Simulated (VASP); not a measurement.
# Sr (P6/mmm) in VASP: a series of runs

Runs on Sr. Level: LDA. Tasks: single point.

Program: VASP 6.6.1. These are calculated values, not measurements. Logs are shortened: lines on timing, memory, paths and dates and some standing lists are left out, and cuts for length are marked.

## 1. The cell of the first run

It takes space group P6/mmm (No. 191, hexagonal). The conventional cell has a = 6.576 Å, b = 6.576 Å, c = 3.908 Å, α = 90.00°, β = 90.00°, γ = 120.00°. Within 5.1 Å of Sr (site symmetry 6/mmm) lie 14 Sr at 3.91 to 4.27 Å. Sr (site symmetry -6m2) has 11 Sr at 3.80 to 4.27 Å within 5.0 Å.

This isn't the form of Sr at room conditions, which is fcc.

## 2. Single point, LDA

The input, INCAR:

```
SYSTEM = Sr
ALGO = Normal ; EDIFF = 1E-7
ENCUT = 520 ; ISIF = 2
ISMEAR = -1 ; LASPH = .True.
LCHARG = .False. ; LREAL = .False.
LWAVE = .False. ; NBANDS = 22
NELM = 80 ; PREC = Accurate
SIGMA = 0.1
```

The input, KPOINTS:

```
k-points
0
Gamma
  6 6 8
  0 0 0
```

The input, POSCAR:

```
Sr
1.0
    6.5762677183      0.0000000000      0.0000000000
   -3.2881338592      5.6952149062      0.0000000000
    0.0000000000      0.0000000000      3.9079738921
Sr
3
Direct
    0.0000000000      0.0000000000      0.0000000000
    0.3333333333      0.6666666667      0.5000000000
    0.6666666667      0.3333333333      0.5000000000
```

Potentials or basis: VASP PAW LDA potentials, release 64 (Sr_sv).

On the command line:

```bash
$ cat potpaw_LDA.64/Sr_sv/POTCAR > POTCAR
$ mpirun -np 1 vasp_std > vasp.out
```

OUTCAR:

```text
SYSTEM = Sr
   EDIFF = 1E-7
   ENCUT = 520
   ISIF = 2
   ISMEAR = -1
   LASPH = .True.
   LREAL = .False.
   NELM = 80
   PREC = Accurate

 ion  position               nearest neighbor table
   1  0.000  0.000  0.000-   2 4.27   3 4.27   2 4.27   3 4.27   3 4.27   3 4.27   2 4.27   2 4.27
                             3 4.27   3 4.27   2 4.27   2 4.27
   2  0.333  0.667  0.500-   3 3.80   3 3.80   3 3.80   1 4.27   1 4.27   1 4.27   1 4.27   1 4.27
                             1 4.27
   3  0.667  0.333  0.500-   2 3.80   2 3.80   2 3.80   1 4.27   1 4.27   1 4.27   1 4.27   1 4.27
                             1 4.27

  LATTYP: Found a hexagonal cell.
 ALAT       =     6.5762677183
 C/A-ratio  =     0.5942540753

  Lattice vectors:

 A1 = (   6.5762677183,   0.0000000000,   0.0000000000)
 A2 = (  -3.2881338592,   5.6952149062,   0.0000000000)
 A3 = (   0.0000000000,   0.0000000000,   3.9079738921)

Analysis of symmetry for initial positions (statically):
=====================================================================
 Subroutine PRICEL returns:
 Original cell was already a primitive cell.

 Routine SETGRP: Setting up the symmetry group for a
 hexagonal supercell.

 Subroutine GETGRP returns: Found 24 space group operations
 (whereof 24 operations were pure point group operations)
 out of a pool of 24 trial point group operations.

The static configuration has the point symmetry D_6h.

Analysis of symmetry for dynamics (positions and initial velocities):
=====================================================================
 Subroutine PRICEL returns:
 Original cell was already a primitive cell.

 Routine SETGRP: Setting up the symmetry group for a
 hexagonal supercell.

 Subroutine GETGRP returns: Found 24 space group operations
 (whereof 24 operations were pure point group operations)
 out of a pool of 24 trial point group operations.

The dynamic configuration has the point symmetry D_6h.

 Subroutine INISYM returns: Found 24 space group operations
 (whereof 24 operations are pure point group operations),
 and found     1 'primitive' translations

----------------------------------------------------------------------------------------

                                     Primitive cell

  volume of cell :     146.3664

  direct lattice vectors                    reciprocal lattice vectors
     6.576267718  0.000000000  0.000000000     0.152061936  0.087793000  0.000000000
    -3.288133859  5.695214906  0.000000000     0.000000000  0.175585999  0.000000000
     0.000000000  0.000000000  3.907973892     0.000000000  0.000000000  0.255887073

  length of vectors
     6.576267718  6.576267718  3.907973892     0.175585999  0.175585999  0.255887073

  position of ions in fractional coordinates (direct lattice)
     0.000000000  0.000000000  0.000000000
     0.333333333  0.666666667  0.500000000
     0.666666667  0.333333333  0.500000000

  ion indices of the primitive-cell ions
   primitive index   ion index
                 1           1
                 2           2
                 3           3

----------------------------------------------------------------------------------------

 KPOINTS: k-points

Automatic generation of k-mesh.
 Grid dimensions read from file:
 generate k-points for:    6    6    8

 Generating k-lattice:

  Cartesian coordinates                     Fractional coordinates (reciprocal lattice)
     0.025343656  0.014632167  0.000000000     0.166666667 -0.000000000  0.000000000
     0.000000000  0.029264333  0.000000000     0.000000000  0.166666667  0.000000000
     0.000000000  0.000000000  0.031985884     0.000000000  0.000000000  0.125000000

  Length of vectors
     0.029264333  0.029264333  0.031985884

  Shift w.r.t. Gamma in fractional coordinates (k-lattice)
     0.000000000  0.000000000  0.000000000

 Subroutine IBZKPT returns following result:
 ===========================================

 Found     35 irreducible k-points:

 Following reciprocal coordinates:
            Coordinates               Weight
  0.000000  0.000000  0.000000      1.000000
  0.166667 -0.000000  0.000000      6.000000
  0.333333 -0.000000  0.000000      6.000000
  0.500000  0.000000  0.000000      3.000000
  0.166667  0.166667  0.000000      6.000000
  0.333333  0.166667  0.000000     12.000000
[... 16 lines left out ...]
  0.166667 -0.000000  0.375000     12.000000
  0.333333 -0.000000  0.375000     12.000000
 [... further k-points ...]
   k-points           NKPTS =     35   k-points in BZ     NKDIM =     35   number of bands    NBANDS=     22
   number of dos      NEDOS =    301   number of ions     NIONS =      3
   total plane-waves  NPLWV =  75000
   dimension x,y,z NGX =    50 NGY =   50 NGZ =   30
   dimension x,y,z NGXF=   100 NGYF=  100 NGZF=   60
   ions per type =               3
   NGX,Y,Z   is equivalent  to a cutoff of  12.64, 12.64, 12.76 a.u.
   NGXF,Y,Z  is equivalent  to a cutoff of  25.28, 25.28, 25.52 a.u.
 SYSTEM =  Sr
   PREC   = accura    normal or accurate (medium, high low for compatibility)
   ISTART =      0    job   : 0-new  1-cont  2-samecut
   ICHARG =      2    charge: 1-file 2-atom 10-const
   ISPIN  =      1    spin polarized calculation?
   LNONCOLLINEAR =      F non collinear calculations
   LSORBIT =      F    spin-orbit coupling
   LASPH  =      T    aspherical Exc in radial PAW
   ENCUT  =  520.0 eV  38.22 Ry    6.18 a.u.  12.23 12.23  7.27*2*pi/ulx,y,z
   NELM   =     80;   NELMIN=  2; NELMDL= -5     # of ELM steps
   EDIFF  = 0.1E-06   stopping-criterion for ELM
   LREAL  =      F    real-space projection
   EDIFFG = 0.1E-05   stopping-criterion for IOM
   NSW    =      0    number of steps for IOM
   IBRION =     -1    ionic relax: 0-MD 1-quasi-New 2-CG
   NFREE  =      0    steps in history (QN), initial steepest desc. (CG)
   ISIF   =      2    stress and relaxation
   ISYM   =      2    0-nonsym 1-usesym 2-fastsym
   POTIM  = 0.5000    time-step for ionic-motion
   TEBEG  =    0.0;   TEEND  =   0.0 temperature during run
   PSTRESS=    0.0 pullay stress
   NELECT =      30.0000    total number of electrons
   NUPDOWN=      -1.0000    fix difference up-down
   EMIN   =  10.00;   EMAX   =-10.00  energy-range for DOS
   EFERMI =   0.00;   METHOD = LEGACY
   ISMEAR =    -1;   SIGMA  =   0.10  broadening in eV -4-tet -1-fermi 0-gaus
   EFERMI_NEDOS =   21; number of points for ismear=-14 and -15
   IALGO  =     38    algorithm
   IMIX   =      4    mixing-type and parameters
     AMIX     =   0.40;   BMIX     =  1.00
     AMIX_MAG =   1.60;   BMIX_MAG =  1.00
  volume/ion in A,a.u.               =      48.79       329.24
  Fermi-wavevector in a.u.,A,eV,Ry     =   0.965239  1.824037 12.676360  0.931686
  Thomas-Fermi vector in A             =   2.094939
   LORBIT       =      0    0 simple, 1 ext, 2 COOP (PROOUT), +10 PAW based schemes
   GGA     = CA    functional components
   LHFCALC =     F    Hartree Fock is set to
   AEXX    =    0.0000 exact exchange contribution
   IVDW    =     0    specifies the selected vdW correction
   LEPSILON=     F    determine dielectric tensor
   LRPA    =     F    only Hartree local field effects (RPA)
 non-spin polarized calculation
  energy-cutoff  :      520.00
  volume of cell :      146.37
 maximum number of plane-waves:      3964
 NGX is ok and might be reduce to    50

 number of electron      30.0000000 magnetization

 Free energy of the ion-electron system (eV)
  ---------------------------------------------------
  ext. energy  EPLUGINS =         0.00000000
  ---------------------------------------------------
  free energy    TOTEN  =        -5.60008305 eV

  energy without entropy =       -5.45125670  energy(sigma->0) =       -5.52566987

 E-fermi :   1.8215     XC(G=0):  -7.9380

 val. band max:        1.8205960106   @ k =   0.1667   0.1667   0.5000
 cond. band min:       1.8240868160   @ k =   0.3333  -0.0000   0.3750
 fundamental gap:      0.0034908054
 Fermi energy:         1.8215226884

 k-point     1 :       0.0000    0.0000    0.0000
  band No.  band energies     occupation
      1     -34.4244      2.00000
      2     -34.3892      2.00000
      3     -34.3389      2.00000
      4     -16.6441      2.00000
      5     -16.6441      2.00000
      6     -16.5047      2.00000
[... 14 lines left out ...]
     21       4.5759      0.00000
     22       4.5759      0.00000

 k-point     2 :       0.1667   -0.0000    0.0000
  band No.  band energies     occupation
      1     -34.4221      2.00000
      2     -34.3912      2.00000
      3     -34.3392      2.00000
      4     -16.6598      2.00000
      5     -16.6436      2.00000
      6     -16.4830      2.00000
[... 14 lines left out ...]
     21       4.2890      0.00000
     22       4.7260      0.00000

 k-point     3 :       0.3333   -0.0000    0.0000
  band No.  band energies     occupation
      1     -34.4164      2.00000
      2     -34.3965      2.00000
      3     -34.3397      2.00000
      4     -16.6839      2.00000
      5     -16.6224      2.00000
      6     -16.4619      2.00000
[... 14 lines left out ...]
     21       3.6835      0.00000
     22       4.6757      0.00000

 k-point     4 :       0.5000    0.0000    0.0000
  band No.  band energies     occupation
      1     -34.4118      2.00000
      2     -34.4007      2.00000
      3     -34.3400      2.00000
      4     -16.6939      2.00000
      5     -16.5916      2.00000
      6     -16.5038      2.00000
[... 14 lines left out ...]
     21       3.5702      0.00000
     22       4.5925      0.00000

 k-point     5 :       0.1667    0.1667    0.0000
  band No.  band energies     occupation
      1     -34.4181      2.00000
      2     -34.3949      2.00000
      3     -34.3396      2.00000
      4     -16.6721      2.00000
      5     -16.6379      2.00000
      6     -16.4606      2.00000
[... 417 lines left out ...]
 k-point    22 :       0.0000    0.0000    0.3750
  band No.  band energies     occupation
      1     -34.4098      2.00000
      2     -34.3763      2.00000
      3     -34.3265      2.00000
      4     -16.6170      2.00000
      5     -16.6170      2.00000
      6     -16.6170      2.00000
[... 14 lines left out ...]
     21       4.1553      0.00000
     22       4.1553      0.00000

 k-point    23 :       0.1667   -0.0000    0.3750
  band No.  band energies     occupation
      1     -34.4078      2.00000
      2     -34.3783      2.00000
      3     -34.3265      2.00000
      4     -16.6234      2.00000
      5     -16.6202      2.00000
      6     -16.6090      2.00000
[... 14 lines left out ...]
     21       3.9848      0.00000
     22       4.0988      0.00000

 k-point    24 :       0.3333   -0.0000    0.3750
  band No.  band energies     occupation
      1     -34.4027      2.00000
      2     -34.3834      2.00000
      3     -34.3266      2.00000
      4     -16.6350      2.00000
      5     -16.6263      2.00000
      6     -16.6106      2.00000
[... 14 lines left out ...]
     21       3.9407      0.00000
     22       3.9430      0.00000

 [... further k-points ...]

------------------------ aborting loop because EDIFF is reached ----------------------------------------

  FORCE on cell =-STRESS in cart. coord.  units (eV):
  Direction    XX          YY          ZZ          XY          YZ          ZX
  --------------------------------------------------------------------------------------
  -------------------------------------------------------------------------------------
  Total       -0.0088112     -0.0088112     -0.0274426      0.0000000      0.0000000     -0.0000000
  in kB       -0.0964507     -0.0964507     -0.3003959      0.0000000      0.0000000     -0.0000000
  external PRESSURE =      -0.1644325 kB  Pullay stress =       0.0000000 kB

 VOLUME and BASIS-vectors are now :
 -----------------------------------------------------------------------------
  energy-cutoff  :      520.00
  volume of cell :      146.37
      direct lattice vectors                 reciprocal lattice vectors
     6.576267718  0.000000000  0.000000000     0.152061936  0.087793000  0.000000000
    -3.288133859  5.695214906  0.000000000     0.000000000  0.175585999  0.000000000
     0.000000000  0.000000000  3.907973892     0.000000000  0.000000000  0.255887073

 POSITION                                       TOTAL-FORCE (eV/Angst)
 -----------------------------------------------------------------------------------
      0.00000      0.00000      0.00000        -0.000000      0.000000      0.000000
     -0.00000      3.79681      1.95399         0.000000      0.000000     -0.000000
      3.28813      1.89840      1.95399        -0.000000      0.000000      0.000000
 -----------------------------------------------------------------------------------
    total drift:                                0.000000     -0.000000      0.000000

  FREE ENERGIE OF THE ION-ELECTRON SYSTEM (eV)
  ---------------------------------------------------
  free  energy   TOTEN  =        -5.6000830519 eV

  energy  without entropy=       -5.4512566970  energy(sigma->0) =       -5.52566987
```

Wall time 1.8 min (1 thread of Intel Xeon 6975P-C (Granite Rapids), shared host); peak memory 0.25 GiB.

What came out:

```yaml
Free_energy: -5.6001 eV
Pressure: 0.0 GPa
Band_gap_on_the_k_mesh: zero (bands 15 and 16 overlap by 0.35 eV)
```

(Part 1 of 2 ends here.)

The gap in the log of VASP goes by the Fermi energy; the results here count the filled bands.